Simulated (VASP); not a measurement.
# Al2BAs3 in VASP: further runs, part 2 of 2

VASP 6.6.1. Earlier steps stand in the parts before.

## 4. Relaxation of cell and atoms, PBE

INCAR reads:

```
PREC     = Accurate       # precision mode
ENCUT    = 600            # plane-wave cutoff, eV
EDIFF    = 1E-6           # SCF threshold, eV
ISMEAR   = 0              # smearing method
SIGMA    = 0.1            # smearing width, eV
LREAL    = False          # projectors in reciprocal space
LASPH    = True           # aspherical terms in the spheres
NELM     = 80             # most SCF steps
ALGO     = Normal         # electronic algorithm
ISIF     = 3              # what is computed and relaxed
LWAVE    = False          # write WAVECAR
LCHARG   = False          # write CHGCAR
GGA      = PE             # functional
IBRION   = 2              # ionic algorithm
NSW      = 90             # ionic steps
EDIFFG   = -0.04          # ionic threshold
```

KPOINTS reads:

```
Automatic mesh
0
Gamma
  6 6 6
```

POSCAR reads:

```
Al2BAs3
1.0
   -1.8677161800      1.8677161800      7.9240486600
    1.8677161800     -1.8677161800      7.9240486600
    1.8677161800      1.8677161800     -7.9240486600
Al B As
2 1 3
Direct
    0.8333333300      0.8333333300      0.0000000000
    0.1666666700      0.1666666700      0.0000000000
    0.5000000000      0.5000000000      0.0000000000
    0.5833333300      0.0833333300      0.5000000000
    0.2500000000      0.7500000000      0.5000000000
    0.9166666700      0.4166666700      0.5000000000
```

Potentials or basis: VASP PAW PBE potentials, release 64 (Al, B, As).

Command:

```bash
$ cat potpaw_PBE.64/Al/POTCAR potpaw_PBE.64/B/POTCAR potpaw_PBE.64/As/POTCAR > POTCAR
$ mpirun -np 1 vasp_std > vasp.out
```

OUTCAR:

```text
PREC = Accurate
   ENCUT = 600
   EDIFF = 1E-6
   ISMEAR = 0
   LREAL = False
   LASPH = True
   NELM = 80
   ISIF = 3
   GGA = PE
   IBRION = 2
   NSW = 90
   EDIFFG = -0.04

 ion  position               nearest neighbor table
   1  0.833  0.833  0.000-   5 2.29   5 2.29   6 2.29   6 2.29
   2  0.167  0.167  0.000-   5 2.29   5 2.29   4 2.29   4 2.29
   3  0.500  0.500  0.000-   4 2.29   6 2.29   4 2.29   6 2.29
   4  0.583  0.083  0.500-   3 2.29   3 2.29   2 2.29   2 2.29
   5  0.250  0.750  0.500-   1 2.29   2 2.29   1 2.29   2 2.29
   6  0.917  0.417  0.500-   3 2.29   3 2.29   1 2.29   1 2.29

  LATTYP: Found a body centered tetragonal cell.
 ALAT       =     3.7354323600
 C/A-ratio  =     4.2426406886

  Lattice vectors:

 A1 = (  -1.8677161800,   1.8677161800,   7.9240486600)
 A2 = (   1.8677161800,  -1.8677161800,   7.9240486600)
 A3 = (   1.8677161800,   1.8677161800,  -7.9240486600)

Analysis of symmetry for initial positions (statically):
=====================================================================
 Subroutine PRICEL returns:
 Original cell was already a primitive cell.

 Routine SETGRP: Setting up the symmetry group for a
 body centered tetragonal supercell.

[... 179 lines left out ...]

  FORCE on cell =-STRESS in cart. coord.  units (eV):
  Direction    XX          YY          ZZ          XY          YZ          ZX
  --------------------------------------------------------------------------------------
  -------------------------------------------------------------------------------------
  Total        8.7329372      8.7329372      7.9308234      0.0000000      0.0000000      0.0000000
  in kB      126.5441383    126.5441383    114.9211532      0.0000000      0.0000000      0.0000000
  external PRESSURE =     122.6698099 kB  Pullay stress =       0.0000000 kB
[... 67 lines left out ...]
--------------------------------------- Ionic step        3  -------------------------------------------

 number of electron      24.0000000 magnetization

 E-fermi :   4.3365     XC(G=0):  -9.1461

 val. band max:        3.9155553124   @ k =   0.0000   0.0000   0.0000
 cond. band min:       4.7353633147   @ k =   0.0000   0.0000   0.0000
 fundamental gap:      0.8198080023
 Fermi energy:         4.3364805145

 k-point     1 :       0.0000    0.0000    0.0000
  band No.  band energies     occupation
      1      -8.5148      2.00000
      2      -7.3444      2.00000
      3      -6.7797      2.00000
      4      -1.0888      2.00000
      5      -0.7628      2.00000
      6       1.4736      2.00000
[... 646 lines left out ...]
--------------------------------------- Ionic step        8  -------------------------------------------

 number of electron      24.0000001 magnetization

 Free energy of the ion-electron system (eV)
  ---------------------------------------------------
  ext. energy  EPLUGINS =         0.00000000
  ---------------------------------------------------
  free energy    TOTEN  =       -29.08983075 eV

  energy without entropy =      -29.08983075  energy(sigma->0) =      -29.08983075

 E-fermi :   4.9108     XC(G=0):  -9.3377

 val. band max:        4.4955777747   @ k =   0.0000   0.0000   0.0000
 cond. band min:       5.3195001056   @ k =   0.0000   0.0000   0.0000
 fundamental gap:      0.8239223309
 Fermi energy:         4.9108231279

 k-point     1 :       0.0000    0.0000    0.0000
  band No.  band energies     occupation
      1      -8.5456      2.00000
      2      -7.0334      2.00000
      3      -6.5674      2.00000
      4      -0.8211      2.00000
      5      -0.5427      2.00000
      6       1.3149      2.00000
[... 480 lines left out ...]
  FREE ENERGIE OF THE ION-ELECTRON SYSTEM (eV)
  ---------------------------------------------------
  free  energy   TOTEN  =       -29.0898307549 eV

  energy  without entropy=      -29.0898307549  energy(sigma->0) =      -29.08983075

 reached required accuracy - stopping structural energy minimisation
```

OSZICAR:

```text
N       E                     dE             d eps       ncg     rms          rms(c)
DAV:   1     0.954890407860E+02    0.95489E+02   -0.10656E+04   960   0.140E+03
DAV:   2    -0.219827956003E+02   -0.11747E+03   -0.11464E+03  1256   0.195E+02
[... 67 lines left out ...]
   7 F= -.29088409E+02 E0= -.29088409E+02  d E =-.174736E-01
       N       E                     dE             d eps       ncg     rms          rms(c)
DAV:   1    -0.290901265593E+02   -0.17172E-02   -0.37633E-02  1136   0.109E+00    0.962E-02
DAV:   2    -0.290899119553E+02    0.21460E-03   -0.12132E-03  1264   0.212E-01    0.542E-02
DAV:   3    -0.290898338386E+02    0.78117E-04   -0.34215E-04  1280   0.935E-02    0.172E-02
DAV:   4    -0.290898303925E+02    0.34462E-05   -0.30403E-05  1272   0.329E-02    0.100E-02
DAV:   5    -0.290898307549E+02   -0.36248E-06   -0.56915E-06  1216   0.144E-02
   8 F= -.29089831E+02 E0= -.29089831E+02  d E =-.142133E-02
```

CONTCAR:

```text
Al2BAs3
   1.00000000000000
    -1.9039312495424996    1.9039312495424996    8.3524015348993821
     1.9039312495424996   -1.9039312495424996    8.3524015348993821
     1.9039312495424996    1.9039312495424996   -8.3524015348993821
  Al              B               As
     2     1     3
Direct
     0.8403130052333520    0.8403130052333520    0.0000000000000000
     0.1596869947666480    0.1596869947666480    0.0000000000000000
     0.5000000000000000    0.5000000000000000    0.0000000000000000
     0.5681539801906361    0.0681539801906360    0.5000000000000000
     0.2500000000000000    0.7500000000000000    0.5000000000000000
     0.9318460198093639    0.4318460198093641    0.5000000000000000

  0.00000000E+00  0.00000000E+00  0.00000000E+00
  0.00000000E+00  0.00000000E+00  0.00000000E+00
  0.00000000E+00  0.00000000E+00  0.00000000E+00
  0.00000000E+00  0.00000000E+00  0.00000000E+00
  0.00000000E+00  0.00000000E+00  0.00000000E+00
  0.00000000E+00  0.00000000E+00  0.00000000E+00
```

It took 20 min on 1 thread of Intel Xeon Platinum 8259CL at 2.50GHz (Skylake/Cascade Lake), shared host; peak memory 0.78 GiB.

Results:

* Free energy: -29.0898 eV
* Relaxed volume: 20.18 Å³/atom
* Relaxed cell: a = 8.776 Å, b = 8.776 Å, c = 8.776 Å, α = 154.94°, β = 154.94°, γ = 35.74°
* Space group after relaxing (to 0.1 Å): I-4m2 (No. 119)
* Energy gained by relaxing: 206.9 meV/atom
* Ionic steps: 8
* Pressure after relaxing: 0.0 GPa
* Largest force after relaxing: 0.037 eV/Å
* Band gap on the k mesh: 0.82 eV

Forces on the atoms (eV/Å):
```
Al   0.000  0.000 -0.037
Al   0.000  0.000  0.037
B    0.000  0.000  0.000
As   0.000  0.000  0.002
As   0.000  0.000  0.000
As   0.000  0.000 -0.002
```

Step by step:
```
step  energy change (eV)  largest force (eV/Å)  pressure (GPa)  volume (Å³)
   1              0.0000                3.5683           12.27       110.57
   2             -0.8030                0.9801           -6.23       134.72
   3             -0.9565                0.9702           -2.40       126.88
   4             -1.1437                0.6282           -1.21       123.86
   5             -1.2225                0.3577            0.52       120.52
   6             -1.2400                0.0752           -0.13       121.39
   7             -1.2400                0.0718           -0.13       121.39
   8             -1.2414                0.0368            0.03       121.11
```

Final structure:
```xyz
6
Lattice="-1.9039 1.9039 8.3524 1.9039 -1.9039 8.3524 1.9039 1.9039 -8.3524" Properties=species:S:1:pos:R:3 pbc="T T T"
Al    0.0000    0.0000   14.0373
Al    0.0000    0.0000    2.6675
B     0.0000    0.0000    8.3524
As    0.0000    1.9039    1.1385
As    1.9039    0.0000    4.1762
As    0.0000    1.9039    7.2139
```

A k mesh can miss the band edges.

## 5. Single point, PBE

INCAR reads:

```
ALGO = Normal
EDIFF = 1E-6
ENCUT = 520
GGA = PE
ISIF = 2
ISMEAR = 0
LASPH = True
LCHARG = False
LREAL = False
LWAVE = False
NBANDS = 36
NELM = 100
PREC = Accurate
SIGMA = 0.1
```

KPOINTS reads:

```
k-points
0
Gamma
  4 4 4
```

POSCAR reads:

```
Al2BAs3
1.0
   -3.7986675370      3.7986675370      0.0000000000
    3.7986675370      3.7986675370      0.0000000000
    1.8993337685     -1.8993337685     -8.3718997271
Al B As
4 2 6
Direct
    0.1598299134      1.0000000000      0.3196598269
    0.6598299134      0.5000000000      0.3196598269
    0.8401700866      1.0000000000      0.6803401731
    0.3401700866      0.5000000000      0.6803401731
    0.5000000000      0.0000000000      0.0000000000
    0.0000000000      0.5000000000      0.0000000000
    0.1818726903      0.2500000000      0.8637453806
    0.6818726903      0.7500000000      0.8637453806
    0.5000000000      0.2500000000      0.5000000000
    1.0000000000      0.7500000000      0.5000000000
    0.8181273097      0.2500000000      0.1362546194
    0.3181273097      0.7500000000      0.1362546194
```

Command:

```bash
$ cat potpaw_PBE.64/Al/POTCAR potpaw_PBE.64/B/POTCAR potpaw_PBE.64/As/POTCAR > POTCAR
$ mpirun -np 1 vasp_std > vasp.out
```

Run time: 3.1 min. Hardware: 1 thread of Intel Xeon Platinum 8259CL at 2.50GHz (Skylake/Cascade Lake), shared host; peak memory 0.41 GiB.

It converged, with:

```
Free energy            : -58.2075 eV
Pressure               : 0.2 GPa
Largest force          : 0.016 eV/Å
Band gap on the k mesh : 0.84 eV
```

Forces in eV/Å, atoms in the order of the input:
```
Al   0.000  0.000  0.001
Al   0.000  0.000  0.001
Al   0.000  0.000 -0.001
Al   0.000  0.000 -0.001
B    0.000  0.000  0.000
B    0.000  0.000  0.000
As   0.000  0.000  0.016
As   0.000  0.000  0.016
As   0.000  0.000  0.000
As   0.000  0.000  0.000
As   0.000  0.000 -0.016
As   0.000  0.000 -0.016
```

Levels at points of the mesh, in eV from the valence-band top:
| k point | band 20 | band 21 | band 22 | band 23 | band 24 | band 25 | band 26 | band 27 | band 28 | band 29 |
| --- | --- | --- | --- | --- | --- | --- | --- | --- | --- | --- |
| (0.00, 0.00, 0.00) | -1.67 | -1.67 | -0.35 | 0.00 | 0.00 | 0.84 | 0.98 | 1.00 | 1.64 | 2.13 |
| (0.50, 0.00, 0.00) | -2.23 | -1.83 | -1.83 | -1.23 | -1.23 | 2.24 | 2.24 | 2.88 | 2.88 | 3.37 |
| (0.00, 0.50, 0.00) | -2.21 | -1.95 | -1.95 | -1.45 | -1.45 | 1.81 | 1.81 | 2.85 | 2.85 | 3.06 |
| (0.50, 0.50, 0.00) | -1.43 | -0.78 | -0.78 | -0.72 | -0.72 | 1.07 | 1.07 | 2.63 | 2.63 | 3.45 |
| (0.00, 0.00, 0.50) | -2.28 | -1.28 | -1.28 | -0.55 | -0.55 | 0.84 | 1.00 | 1.25 | 1.64 | 2.30 |
| (0.00, 0.50, 0.50) | -2.65 | -1.61 | -1.61 | -1.09 | -1.09 | 2.97 | 2.97 | 3.16 | 3.16 | 3.55 |

## 6. Single point, PBE

This run uses another cell than the first one, of 20.13 Å³/atom.

Changes to INCAR since step 5:

```diff
@@ -10,5 +10,5 @@
 LWAVE = False
-NBANDS = 36
-NELM = 100
+NBANDS = 21
+NELM = 80
 PREC = Accurate
-SIGMA = 0.1
+SIGMA = 0.02
```

KPOINTS reads:

```
k-points
0
Gamma
  10 10 10
```

POSCAR reads:

```
Al2BAs3
1.0
   -1.8993337685      1.8993337685      8.3718997271
    1.8993337685     -1.8993337685      8.3718997271
    1.8993337685      1.8993337685     -8.3718997271
Al B As
2 1 3
Direct
    0.8401700866      0.8401700866      0.0000000000
    0.1598299134      0.1598299134      0.0000000000
    0.5000000000      0.5000000000      0.0000000000
    0.5681273097      0.0681273097      0.5000000000
    0.2500000000      0.7500000000      0.5000000000
    0.9318726903      0.4318726903      0.5000000000
```

Potentials or basis: VASP PAW PBE potentials, release 64 (Al, B, As).

Command:

```bash
$ cat potpaw_PBE.64/Al/POTCAR potpaw_PBE.64/B/POTCAR potpaw_PBE.64/As/POTCAR > POTCAR
$ mpirun -np 1 vasp_std > vasp.out
```

It took 18 min on 1 thread of Intel Xeon Platinum 8259CL at 2.50GHz (Skylake/Cascade Lake), shared host; peak memory 0.82 GiB.

The run converged. Its results:

| Property | Result |
| --- | --- |
| Free energy | -29.1082 eV |
| Pressure | 0.2 GPa |
| Largest force | 0.012 eV/Å |
| Band gap on the k mesh | 0.84 eV |

Forces on the atoms (eV/Å):
```
Al   0.000  0.000  0.001
Al   0.000  0.000 -0.001
B    0.000  0.000  0.000
As   0.000  0.000  0.012
As   0.000  0.000  0.000
As   0.000  0.000 -0.012
```

Levels at points of the mesh, in eV from the valence-band top:
```tsv
k point	band 8	band 9	band 10	band 11	band 12	band 13	band 14	band 15	band 16	band 17
(0.00, 0.00, 0.00)	-1.67	-1.67	-0.35	0.00	0.00	0.84	0.98	2.13	2.75	3.29
(0.50, 0.00, 0.00)	-2.80	-2.36	-1.43	-0.78	-0.72	1.07	2.63	3.45	3.81	4.12
(0.50, 0.50, 0.00)	-3.71	-3.55	-3.53	-2.94	-2.81	1.00	1.64	2.59	3.17	3.27
(0.50, 0.50, 0.50)	-2.28	-1.28	-1.28	-0.55	-0.55	0.84	1.25	2.30	3.15	3.95
```

A k mesh can miss the band edges.

## 7. Single point, PBE

INCAR reads:

```
SYSTEM = Al2BAs3
  PREC = Accurate
  ENCUT = 520
  EDIFF = 1E-6
  ISMEAR = 0
  SIGMA = 0.1
  LREAL = .False.
  LASPH = .True.
  NELM = 100
  ALGO = Normal
  ISIF = 2
  LWAVE = .False.
  LCHARG = .True.
  GGA = PE
  LELF = .True.
  LVHAR = .True.
  NBANDS = 36
```

KPOINTS reads:

```
Automatic mesh
0
Gamma
  4 4 4
  0 0 0
```

POSCAR reads:

```
Al2BAs3
1.0
   -3.7978729653      3.7989541399     -0.0001153929
    3.7977829376      3.7988450842     -0.0006951319
    1.8996060699     -1.8985595690     -8.3706872598
Al B As
4 2 6
Direct
    0.1598056344      0.9999192447      0.3197621615
    0.6599879505      0.4999926840      0.3197221755
    0.8400530081      1.0000967989      0.6803167077
    0.3402280789      0.5000202688      0.6802725094
    0.4999818393     -0.0000051863     -0.0000068174
    0.0000904498      0.4999824217     -0.0000101523
    0.1818309954      0.2499983465      0.8636204942
    0.6818275145      0.7499995387      0.8636862176
    0.4999091778      0.2500126878      0.4999118644
    0.9999137470      0.7500188536      0.5000501367
    0.8181872190      0.2499752714      0.1363044141
    0.3181843851      0.7499890701      0.1363702888
```

Command:

```bash
$ cat potpaw_PBE.64/Al/POTCAR potpaw_PBE.64/B/POTCAR potpaw_PBE.64/As/POTCAR > POTCAR
$ mpirun -np 1 vasp_std > vasp.out
```

Run time: 4.6 min. Hardware: 1 thread of Intel Xeon Platinum 8259CL at 2.50GHz (Skylake/Cascade Lake), shared host; peak memory 0.46 GiB.

It converged, with:

* Free energy: -58.2075 eV
* Pressure: 0.2 GPa
* Largest force: 0.009 eV/Å
* Band gap on the k mesh: 0.84 eV

Forces on the atoms (eV/Å):
```
Al   0.000  0.002  0.006
Al   0.001 -0.001  0.005
Al  -0.002  0.000 -0.003
Al   0.001  0.000 -0.005
B    0.000 -0.001 -0.001
B    0.001 -0.001 -0.001
As   0.000  0.001  0.007
As  -0.001  0.000  0.009
As   0.000  0.000 -0.001
As   0.000  0.000 -0.001
As   0.000  0.000 -0.008
As   0.000  0.000 -0.006
```

Levels at points of the mesh, in eV from the valence-band top:
```
           k point  band 21  band 22  band 23  band 24  band 25  band 26  band 27  band 28
(0.00, 0.00, 0.00)    -1.67    -0.35     0.00     0.00     0.84     0.98     1.00     1.64
(0.50, 0.00, 0.00)    -1.83    -1.83    -1.23    -1.23     2.24     2.24     2.88     2.88
(0.00, 0.50, 0.00)    -1.95    -1.95    -1.46    -1.46     1.81     1.81     2.86     2.86
(0.50, 0.50, 0.00)    -0.78    -0.78    -0.72    -0.72     1.07     1.07     2.64     2.64
(0.00, 0.00, 0.50)    -1.29    -1.29    -0.55    -0.55     0.84     1.00     1.25     1.64
(0.50, 0.00, 0.50)    -1.83    -1.83    -1.23    -1.23     2.24     2.24     2.88     2.88
(0.00, 0.50, 0.50)    -1.61    -1.61    -1.09    -1.09     2.97     2.97     3.16     3.16
(0.50, 0.50, 0.50)    -0.78    -0.78    -0.72    -0.72     1.07     1.07     2.63     2.64
```

## 8. Summary

| task | cell | k mesh | cutoff (eV) | smearing | gap on the mesh (eV) | pressure (GPa) | largest force (eV/Å) |
| --- | --- | --- | --- | --- | --- | --- | --- |
| single point | a = 8.353 Å, angles 154.2, 154.2, 36.9°, 6 atoms, atomic positions A | 6 × 6 × 6 | 520 | gaussian 0.1 eV | 1.04 | 12.3 | 3.57 |
| single point | a = 8.781 Å, angles 155.0, 155.0, 35.6°, 6 atoms, atomic positions B | 6 × 6 × 6 | 520 | gaussian 0.1 eV | 0.83 | 0.5 | 0.02 |
| relaxation of cell and atoms | relaxed from a = 8.353 Å, angles 154.2, 154.2, 36.9°, 6 atoms, atomic positions A | 6 × 6 × 6 | 600 | gaussian 0.1 eV | 0.82 | 0.0 | 0.04 |
| single point | a = 5.372, b = 5.372, c = 8.792 Å, angles 90.0, 107.8, 90.0°, 12 atoms, atomic positions C | 4 × 4 × 4 | 520 | gaussian 0.1 eV | 0.84 | 0.2 | 0.02 |
| single point | a = 8.792 Å, angles 155.0, 155.0, 35.6°, 6 atoms, atomic positions D | 10 × 10 × 10 | 520 | gaussian 0.02 eV | 0.84 | 0.2 | 0.01 |
| single point | a = 5.372, b = 5.372, c = 8.791 Å, angles 90.0, 107.8, 90.0°, 12 atoms, atomic positions E | 4 × 4 × 4 | 520 | gaussian 0.1 eV | 0.84 | 0.2 | 0.01 |

Alike in all rows: level PBE; potentials or basis VASP PAW PBE potentials, release 64 (Al, B, As); no spin polarisation.

Caveats: the cell stands under pressure (at least some runs); forces of over 1 eV/Å act on the atoms, so gaps and moduli don't describe the material at rest (at least some runs).

Total energies depend on the potentials used, so only differences within one code and one set of settings carry meaning.
